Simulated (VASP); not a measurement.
# ZrSi11O23 (a cell with a defect) in VASP: a series of runs

ZrSi11O23 (a cell with a defect) is run at these levels: PBE; tasks: single point.

All numbers are computed with VASP 6.6.1; they aren't measurements. Logs are shortened: lines on timing, memory, paths and dates and some standing lists are left out, and cuts for length are marked.

## Step 1: The cell of the first run

The cell holds a defect, 35 atoms: a = 7.454 Å, b = 7.454 Å, c = 10.042 Å, α = 70.32°, β = 70.32°, γ = 71.37°.

## Step 2: Single point, PBE

File INCAR:

```
  PREC = Accurate
  ENCUT = 520
  EDIFF = 1E-6
  ISMEAR = -1
  SIGMA = 0.01
  LREAL = Auto
  LASPH = T
  NELM = 120
  ALGO = Normal
  ISIF = 2
  LWAVE = F
  LCHARG = T
  GGA = PE
  LELF = T
  LVHAR = T
  NBANDS = 120
  GGA_COMPAT = F
```

File KPOINTS:

```
Automatic mesh
0
Gamma
  1 1 1
```

File POSCAR:

```
ZrSi11O23
1.0
   -2.5104095100      4.3481568300      5.5092742100
    5.0208190300      0.0000000000      5.5092742100
    5.0208190300      8.6963136500      0.0000000000
Si O Zr
11 23 1
Direct
    0.3973497270      0.9423036863      0.0348744402
    0.9496223980      0.4123426656      0.2762794652
   -0.0033079617     -0.0108136806      0.2672120199
    0.5175538774      0.5142007210      0.0011500934
    0.1198092338      0.5499158260      0.4550093087
    0.5840143131      0.0870056542      0.2071728606
    0.3711610795      0.9542053338      0.5426323850
    0.9225291806      0.4207054666      0.7851820573
   -0.0244662497      0.0117164759      0.7622293028
    0.1208397389      0.5708736983      0.9341676475
    0.5612429622      0.0886034356      0.6977685977
    0.1112502384      0.4459398528      0.3383014498
    0.5447017878      0.9936696341      0.0975319239
    0.0642737916      0.7898151175      0.3891478171
    0.5625918089      0.3225719738      0.1350618930
    0.1698339675      0.0135253937      0.1169630392
    0.7312748406      0.5285101574      0.3433823143
    0.3593578445      0.3078351213      0.5664537794
    0.8026841879      0.9830060183      0.2304181227
    0.4462271184      0.7056291440      0.0647803805
    0.9516938177      0.1793651499      0.3282654170
    0.4255666731      0.0461731425      0.3655444699
    0.9950333572      0.4952977984      0.0999656805
    0.0947262410      0.4624611276      0.8278282888
    0.5441993427      0.9438826964      0.6136074578
    0.0476087542      0.8077095365      0.8778488194
    0.1457345138      0.0562265717      0.6125000423
    0.7114830238      0.5377150988      0.8662675398
    0.3509959173      0.5042759063      0.9343137831
    0.7856707362      1.0091290184      0.7178430624
    0.3670377226      0.7242172723      0.5856608472
    0.9198684954      0.1896404467      0.8396606669
    0.4154914103      0.0576333427      0.8629701605
    0.9487396316      0.5005857597      0.6076844171
    0.5050955571      0.4967266049      0.5121049542
```

Potentials or basis: VASP PAW PBE potentials, release 64 (Si, O, Zr_sv).

Command:

```
> cat potpaw_PBE.64/Si/POTCAR potpaw_PBE.64/O/POTCAR potpaw_PBE.64/Zr_sv/POTCAR > POTCAR
> mpirun -np 1 vasp_gam > vasp.out
```

OUTCAR:

```text
PREC = Accurate
   ENCUT = 520
   EDIFF = 1E-6
   ISMEAR = -1
   LREAL = Auto
   LASPH = T
   NELM = 120
   ISIF = 2
   GGA = PE

 ion  position               nearest neighbor table
   1  0.397  0.942  0.035-  16 1.62  20 1.63  13 1.63  33 1.63   3 3.11  11 3.12   4 3.13
   2  0.950  0.412  0.276-  17 1.61  23 1.62  21 1.63  12 1.64   5 3.08   3 3.09  35 3.37
   3  0.997  0.989  0.267-  16 1.62  21 1.63  19 1.63  14 1.63   2 3.09   1 3.11   6 3.14
   4  0.518  0.514  0.001-  20 1.62  28 1.62  29 1.63  15 1.63   8 3.09  10 3.12   1 3.13   6 3.15

   5  0.120  0.550  0.455-  12 1.63  34 1.65  14 1.65  18 2.37  35 2.99   2 3.08   8 3.09
   6  0.584  0.087  0.207-  19 1.62  13 1.63  22 1.63  15 1.64   3 3.14   4 3.15
   7  0.371  0.954  0.543-  27 1.63  31 1.63  22 1.63  25 1.64  11 2.98   9 3.03  35 3.32
   8  0.923  0.421  0.785-  28 1.62  24 1.63  32 1.63  34 1.64   9 3.02  10 3.06   5 3.09   4 3.09

   9  0.976  0.012  0.762-  27 1.62  30 1.63  26 1.63  32 1.63   8 3.02   7 3.03
  10  0.121  0.571  0.934-  23 1.62  29 1.63  24 1.63  26 1.63   8 3.06   4 3.12
  11  0.561  0.089  0.698-  25 1.63  33 1.64  30 1.64  18 2.23  35 2.97   7 2.98   1 3.12
  12  0.111  0.446  0.338-   5 1.63   2 1.64
  13  0.545  0.994  0.098-   1 1.63   6 1.63
  14  0.064  0.790  0.389-   3 1.63   5 1.65
  15  0.563  0.323  0.135-   4 1.63   6 1.64
  16  0.170  0.014  0.117-   1 1.62   3 1.62
  17  0.731  0.529  0.343-   2 1.61  35 1.96
  18  0.359  0.308  0.566-  35 1.88  11 2.23   5 2.37
  19  0.803  0.983  0.230-   6 1.62   3 1.63
  20  0.446  0.706  0.065-   4 1.62   1 1.63
  21  0.952  0.179  0.328-   3 1.63   2 1.63
  22  0.426  0.046  0.366-   6 1.63   7 1.63
  23  0.995  0.495  0.100-  10 1.62   2 1.62
  24  0.095  0.462  0.828-   8 1.63  10 1.63
[... 8 lines left out ...]
  33  0.415  0.058  0.863-   1 1.63  11 1.64
  34  0.949  0.501  0.608-   8 1.64   5 1.65
  35  0.505  0.497  0.512-  18 1.88  31 1.92  17 1.96  11 2.97   5 2.99   7 3.32   2 3.37

  LATTYP: Found a base centered monoclinic cell.
 ALAT       =    12.1085520629
 B/A-ratio  =     0.7181959996
 C/A-ratio  =     0.8293013073
 COS(beta)  =    -0.4146506542

  Lattice vectors:

 A1 = (   2.5104095100,  -4.3481568300,  -5.5092742100)
 A2 = (  -5.0208190300,   0.0000000000,  -5.5092742100)
 A3 = (   5.0208190300,   8.6963136500,   0.0000000000)

Analysis of symmetry for initial positions (statically):
=====================================================================
 Subroutine PRICEL returns:
 Original cell was already a primitive cell.

 Routine SETGRP: Setting up the symmetry group for a
 base centered monoclinic supercell.

 Subroutine GETGRP returns: Found  1 space group operations
 (whereof  1 operations were pure point group operations)
 out of a pool of  4 trial point group operations.

The static configuration has the point symmetry C_1 .

Analysis of symmetry for dynamics (positions and initial velocities):
=====================================================================
 Subroutine PRICEL returns:
 Original cell was already a primitive cell.

 Routine SETGRP: Setting up the symmetry group for a
 base centered monoclinic supercell.

 Subroutine GETGRP returns: Found  1 space group operations
 (whereof  1 operations were pure point group operations)
 out of a pool of  4 trial point group operations.

The dynamic configuration has the point symmetry C_1 .

 Subroutine INISYM returns: Found  1 space group operations
 (whereof  1 operations are pure point group operations),
 and found     1 'primitive' translations

----------------------------------------------------------------------------------------

                                     Primitive cell

  volume of cell :     481.0987

  direct lattice vectors                    reciprocal lattice vectors
    -2.510409510  4.348156830  5.509274210    -0.099585346  0.057495626  0.090756056
     5.020819030  0.000000000  5.509274210     0.099585346 -0.057495626  0.090756056
     5.020819030  8.696313650  0.000000000     0.049792673  0.086243439 -0.045378028

[... 47 lines left out ...]
   TEBEG  =    0.0;   TEEND  =   0.0 temperature during run
   PSTRESS=    0.0 pullay stress
   NELECT =     194.0000    total number of electrons
   NUPDOWN=      -1.0000    fix difference up-down
   EMIN   =  10.00;   EMAX   =-10.00  energy-range for DOS
   EFERMI =   0.00;   METHOD = LEGACY
   ISMEAR =    -1;   SIGMA  =   0.01  broadening in eV -4-tet -1-fermi 0-gaus
   EFERMI_NEDOS =   21; number of points for ismear=-14 and -15
   IALGO  =     38    algorithm
   IMIX   =      4    mixing-type and parameters
     AMIX     =   0.40;   BMIX     =  1.00
     AMIX_MAG =   1.60;   BMIX_MAG =  1.00
  volume/ion in A,a.u.               =      13.75        92.76
  Fermi-wavevector in a.u.,A,eV,Ry     =   1.209476  2.285579 19.903050  1.462833
  Thomas-Fermi vector in A             =   2.345053
   LORBIT       =      0    0 simple, 1 ext, 2 COOP (PROOUT), +10 PAW based schemes
   GGA     = PE    functional components
   LHFCALC =     F    Hartree Fock is set to
   AEXX    =    0.0000 exact exchange contribution
   IVDW    =     0    specifies the selected vdW correction
   LEPSILON=     F    determine dielectric tensor
   LRPA    =     F    only Hartree local field effects (RPA)
 non-spin polarized calculation
  energy-cutoff  :      520.00
  volume of cell :      481.10
 maximum number of plane-waves:      6470
 NGX is ok and might be reduce to    54
   NGX = 27   NGY = 27   NGZ = 37

 number of electron     193.9999995 magnetization

 Free energy of the ion-electron system (eV)
  ---------------------------------------------------
  ext. energy  EPLUGINS =         0.00000000
  ---------------------------------------------------
  free energy    TOTEN  =      -274.63679872 eV

  energy without entropy =     -274.63679872  energy(sigma->0) =     -274.63679872

 E-fermi :   2.7361     XC(G=0):  -8.9643

 val. band max:        2.4438258785   @ k =   0.0000   0.0000   0.0000
 cond. band min:       4.7919480935   @ k =   0.0000   0.0000   0.0000
 fundamental gap:      2.3481222149
 Fermi energy:         2.7361017978

 k-point     1 :       0.0000    0.0000    0.0000
  band No.  band energies     occupation
      1     -45.6362      2.00000
      2     -24.2485      2.00000
      3     -24.1107      2.00000
      4     -23.7533      2.00000
      5     -18.3605      2.00000
      6     -17.9619      2.00000
[... 101 lines left out ...]
    108       9.4373      0.00000
    109       9.6064      0.00000
 [bands above 109 left out]

------------------------ aborting loop because EDIFF is reached ----------------------------------------

  FORCE on cell =-STRESS in cart. coord.  units (eV):
  Direction    XX          YY          ZZ          XY          YZ          ZX
  --------------------------------------------------------------------------------------
  -------------------------------------------------------------------------------------
  Total       10.0336390     -6.5666605      5.2216837      2.9117110      0.9141222      0.9382729
  in kB       33.4144953    -21.8686010     17.3894959      9.6967166      3.0442527      3.1246805
  external PRESSURE =       9.6451300 kB  Pullay stress =       0.0000000 kB

 VOLUME and BASIS-vectors are now :
 -----------------------------------------------------------------------------
  energy-cutoff  :      520.00
  volume of cell :      481.10
      direct lattice vectors                 reciprocal lattice vectors
    -2.510409510  4.348156830  5.509274210    -0.099585346  0.057495626  0.090756056
     5.020819030  0.000000000  5.509274210     0.099585346 -0.057495626  0.090756056
     5.020819030  8.696313650  0.000000000     0.049792673  0.086243439 -0.045378028

 POSITION                                       TOTAL-FORCE (eV/Angst)
 -----------------------------------------------------------------------------------
      3.90872      2.03102      7.38052         0.005113     -0.002950     -0.005878
      1.07351      6.53172      7.50344        -0.038275      0.001864      0.027313
      3.80604      6.65753     10.94075        -0.007835     -0.006388     -0.026840
      1.28821      2.26041      5.68422         0.021463      0.022367      0.008157
      4.74478      4.47785      3.68970        -0.012349      0.031133      0.030331
      0.01090      4.34103      3.69683        -0.012455     -0.004235     -0.013494
[... 27 lines left out ...]
      3.18270      9.40988      7.98473        -0.004505      0.007517     -0.002283
      3.79716      6.64966      5.51931         0.021701      0.032646      0.082879
 -----------------------------------------------------------------------------------
    total drift:                               -0.000057     -0.018262      0.024325

  FREE ENERGIE OF THE ION-ELECTRON SYSTEM (eV)
  ---------------------------------------------------
  free  energy   TOTEN  =      -274.6367987153 eV

  energy  without entropy=     -274.6367987153  energy(sigma->0) =     -274.63679872
```

Run time: 2.6 min. Hardware: 1 thread of Intel Xeon 8481C, shared host; peak memory 0.52 GiB.

Results:

```
Free energy            : -274.6368 eV
Pressure               : 1.0 GPa
Largest force          : 0.136 eV/Å
Band gap on the k mesh : 2.35 eV
```

Forces on the atoms (eV/Å):
```
Si   0.005 -0.003 -0.006
Si  -0.038  0.002  0.027
Si  -0.008 -0.006 -0.027
Si   0.021  0.022  0.008
Si  -0.012  0.031  0.030
Si  -0.012 -0.004 -0.013
Si   0.025 -0.038  0.039
Si   0.028  0.007  0.008
Si   0.011  0.003 -0.043
Si  -0.006 -0.001  0.024
Si   0.003 -0.022  0.028
O   -0.004 -0.022 -0.009
O    0.004  0.000 -0.007
O   -0.033 -0.010  0.008
O   -0.007 -0.013 -0.008
O    0.002  0.030  0.003
O    0.047 -0.021  0.005
O   -0.005 -0.033 -0.131
O    0.026  0.012  0.018
O   -0.010 -0.038  0.015
O    0.014  0.003  0.006
O   -0.011  0.013 -0.004
O   -0.039  0.019 -0.013
O   -0.003 -0.012 -0.010
O   -0.026 -0.006 -0.032
O    0.000 -0.016 -0.010
O   -0.025  0.021 -0.006
O   -0.019  0.012 -0.020
O    0.025  0.009  0.000
O    0.009  0.033  0.028
O    0.020  0.000 -0.010
O   -0.014 -0.012  0.014
O    0.012 -0.001  0.006
O   -0.005  0.008 -0.002
Zr   0.022  0.033  0.083
```

Caveat: the k points lie up to 0.92 Å⁻¹ apart.

## Step 3: Single point, PBE

File INCAR:

```
SYSTEM = ZrSi11O23
  ALGO = Normal
  EDIFF = 1E-6
  ENCUT = 520
  GGA = PE
  GGA_COMPAT = .FALSE.
  ISIF = 2
  ISMEAR = -1
  LASPH = .TRUE.
  LCHARG = .TRUE.
  LELF = .TRUE.
  LREAL = Auto
  LVHAR = .TRUE.
  LWAVE = .FALSE.
  NBANDS = 120
  NELECT = 192.0
  NELM = 120
  PREC = Accurate
  SIGMA = 0.01
```

File KPOINTS:

```
k-points
0
G
  1 1 1
  0 0 0
```

File POSCAR:

```
ZrSi11O23
1.0
   -2.5104095100      4.3481568300      5.5092742100
    5.0208190300      0.0000000000      5.5092742100
    5.0208190300      8.6963136500      0.0000000000
Si O Zr
11 23 1
Direct
    0.4160042390      0.9009107889      0.0527505499
    1.0422453514      0.4010892325      0.2788135127
   -0.0162208373      0.0156409061      0.2465591549
    0.4867582637      0.5055025663     -0.0210948312
   -0.0316387836      0.5992102786      0.4580763244
    0.5615162000      0.1063361994      0.2053646604
    0.3807408802      0.9281404217      0.5364237227
    0.9209945532      0.3907727912      0.7939726556
   -0.0331342451     -0.0055574214      0.7319280502
    0.0761102499      0.5893870298      0.9443089368
    0.5350534440      0.0777839046      0.7177168354
    0.1673069953      0.4724749189      0.3567348270
    0.5363275602      0.9310557451      0.1532939944
   -0.0757697931      0.8327909252      0.3886918158
    0.4417040463      0.3184055145      0.1226199488
    0.1820995765     -0.0707059561      0.1353042829
    0.8295517841      0.4901734143      0.4093441068
    0.4579101444      0.3018451047      0.6144687385
    0.7891626659      1.1168479264      0.1811899878
    0.5060537613      0.6732033880      0.0426794497
    1.0340651657      0.1795222771      0.2992221293
    0.4566703076      0.0828809811      0.3813513422
    1.0058322096      0.5451158236      0.1253629816
    0.0341566110      0.4229215638      0.8943479975
    0.4773376305      0.9296226522      0.6585835507
   -0.0445186049      0.8035380040      0.8714072630
    0.1465147610     -0.0461879341      0.5891744534
    0.6857942222      0.4317560694      0.8629556696
    0.3083976936      0.5850753506      0.8997856767
    0.7684326156      1.0583504808      0.6765707530
    0.4560883214      0.7078198007      0.5028773830
    1.0023175510      0.1698428378      0.7750172505
    0.4400945662      0.0549368837      0.8914809330
    0.9600333336      0.5441379391      0.6274292445
    0.5396525563      0.4833825632      0.4391260717
```

Potentials or basis: VASP PAW PBE potentials, release 64 (Si, O, Zr_sv).

Command:

```
> cat potpaw_PBE.64/Si/POTCAR potpaw_PBE.64/O/POTCAR potpaw_PBE.64/Zr_sv/POTCAR > POTCAR
> mpirun -np 1 vasp_gam > vasp.out
```

Wall time 2.8 min (1 thread of Intel Xeon 8481C, shared host); peak memory 0.52 GiB.

It converged, with:

```yaml
Free_energy: -283.9598 eV
Largest_force: 0.186 eV/Å
```

Forces on the atoms (eV/Å):
```
Si   0.022 -0.006 -0.013
Si   0.015 -0.112 -0.089
Si   0.001  0.019  0.006
Si   0.011  0.038  0.020
Si   0.059 -0.017  0.020
Si  -0.021  0.038 -0.005
Si  -0.018  0.025  0.028
Si   0.029 -0.005  0.033
Si   0.021  0.034  0.033
Si  -0.021  0.005  0.008
Si  -0.041  0.023  0.022
O   -0.004 -0.075 -0.060
O    0.029 -0.040 -0.010
O   -0.071  0.051  0.079
O   -0.064  0.069  0.088
O    0.020 -0.042  0.050
O    0.019 -0.132 -0.050
O   -0.019  0.131 -0.047
O   -0.069  0.079 -0.130
O    0.041  0.000 -0.063
O    0.026 -0.060 -0.103
O    0.004 -0.011 -0.010
O   -0.076 -0.122 -0.069
O   -0.016 -0.100  0.097
O   -0.049 -0.004  0.084
O   -0.010  0.084  0.094
O    0.102  0.082  0.106
O    0.066 -0.009  0.094
O   -0.048  0.086 -0.067
O   -0.051  0.083  0.005
O    0.182  0.022  0.032
O    0.094  0.020 -0.048
O   -0.056  0.000 -0.013
O   -0.042 -0.022 -0.089
Zr  -0.065 -0.132 -0.033
```

Levels at points of the mesh, in eV from the Fermi level:
```
           k point  band 93  band 94  band 95  band 96  band 97  band 98  band 99  band 100
(0.00, 0.00, 0.00)    -0.67    -0.59    -0.48    -0.35     3.10     3.51     3.61      4.42
```

Caveat: the k points lie up to 0.92 Å⁻¹ apart, too coarse for converged energies, forces and pressures; the cell carries a net charge on a neutralising background, which shifts energy and pressure; the cell is charged against a uniform background, so pressure and absolute levels hang on convention.

## Step 4: Single point, PBE

File INCAR:

```
  PREC = Accurate
  ENCUT = 520
  EDIFF = 1E-6
  ISMEAR = -1
  SIGMA = 0.01
  LREAL = Auto
  LASPH = True
  NELM = 120
  ALGO = Normal
  ISIF = 2
  LWAVE = False
  LCHARG = True
  GGA = PE
  LELF = True
  LVHAR = True
  NBANDS = 120
  GGA_COMPAT = False
```

File KPOINTS:

```
regular mesh
0
Gamma
  1 1 1
```

File POSCAR:

```
ZrSi11O23
1.0
   -2.5104095100      4.3481568300      5.5092742100
    5.0208190300      0.0000000000      5.5092742100
    5.0208190300      8.6963136500      0.0000000000
Si O Zr
11 23 1
Direct
    0.3975763338      0.9075080976      0.0466335237
    0.9145514251      0.4272957435      0.2680632356
   -0.0056299877     -0.0091185975      0.2615647458
    0.5048084412      0.4977646364      0.0037543182
    0.1041543847      0.5582501102      0.4501489434
    0.5888072096      0.0696444960      0.2051800317
    0.3932492009      0.9633549025      0.5386121050
    0.9022042684      0.4382819225      0.7779860089
    0.0019910170      0.0142407037      0.7657816880
    0.1098191587      0.5757789539      0.9336604453
    0.6034829757      0.0542446780      0.7139378393
    0.0623411378      0.4764621395      0.3312191892
    0.5428053085      0.9546282346      0.1136057680
    0.0623018814      0.8026989914      0.3888676036
    0.5781500705      0.2981811513      0.1200891394
    0.1710647774      0.0094506521      0.1112391478
    0.6846492340      0.5230668364      0.3360202811
    0.5487796643      0.2915992719      0.6631954856
    0.8064344737      0.9643797257      0.2280720906
    0.4234865843      0.6717182957      0.0873659744
    0.9382431888      0.1906939022      0.3131405536
    0.4277420279      0.0620625992      0.3636324203
    0.9576668264      0.5145690238      0.0910371314
    0.0743001605      0.4935025810      0.8145552857
    0.5715287533      0.9778459329      0.5910471442
    0.0816002333      0.8139614708      0.8811667445
    0.1791230223      0.0739219246      0.6221942106
    0.6873518673      0.5457575661      0.8628603550
    0.3329091022      0.4757226395      0.9486699015
    0.8304753685      0.9735700686      0.7209513257
    0.3912765208      0.7351869231      0.5779381386
    0.9173723030      0.2012786781      0.8368816545
    0.4522884343     -0.0118676261      0.8702843826
    0.9230627507      0.5138125433      0.6025112027
    0.4668853717      0.5059975881      0.5079340925
```

Command:

```
> cat potpaw_PBE.64/Si/POTCAR potpaw_PBE.64/O/POTCAR potpaw_PBE.64/Zr_sv/POTCAR > POTCAR
> mpirun -np 1 vasp_gam > vasp.out
```

Wall time 2.5 min (1 thread of Intel Xeon (Emerald Rapids), shared host); peak memory 0.52 GiB.

The run converged. Its results:

- Free energy: -278.1062 eV
- Pressure: 1.3 GPa
- Largest force: 0.092 eV/Å
- Band gap on the k mesh: 3.58 eV

Forces on the atoms (eV/Å):
```
Si   0.005 -0.006  0.008
Si  -0.015 -0.006  0.008
Si   0.012  0.001 -0.003
Si  -0.003  0.018 -0.008
Si  -0.026  0.024  0.022
Si  -0.013 -0.006  0.002
Si   0.017 -0.026  0.022
Si   0.013 -0.004  0.006
Si   0.008  0.016 -0.008
Si  -0.019 -0.003  0.000
Si  -0.030  0.015 -0.021
O    0.004  0.003  0.002
O    0.014 -0.010 -0.003
O   -0.012  0.005 -0.002
O   -0.009 -0.008 -0.012
O    0.002  0.011 -0.003
O   -0.007 -0.015  0.026
O    0.003  0.027  0.001
O    0.006  0.002  0.008
O    0.005 -0.007  0.002
O   -0.003 -0.011  0.005
O   -0.010  0.009  0.003
O   -0.007  0.013  0.000
O    0.002 -0.003 -0.004
O    0.014 -0.001 -0.004
O   -0.008 -0.008 -0.003
O   -0.001  0.007 -0.002
O    0.003  0.006 -0.005
O    0.014  0.012  0.003
O    0.012  0.007  0.004
O    0.031  0.005  0.005
O    0.004 -0.008  0.007
O   -0.012  0.006  0.012
O   -0.011 -0.006  0.003
Zr   0.018 -0.057 -0.071
```

Stress tensor (GPa, compression positive):
```
 2.17 -0.43  0.36
-0.43  0.53 -0.74
 0.36 -0.74  1.29
```

Levels at points of the mesh, in eV from the valence-band top:
| k point | band 94 | band 95 | band 96 | band 97 | band 98 | band 99 | band 100 | band 101 |
| --- | --- | --- | --- | --- | --- | --- | --- | --- |
| (0.00, 0.00, 0.00) | -1.77 | -1.66 | -1.55 | 0.00 | 3.58 | 3.66 | 4.30 | 4.98 |

Caveat: the k points lie up to 0.92 Å⁻¹ apart.
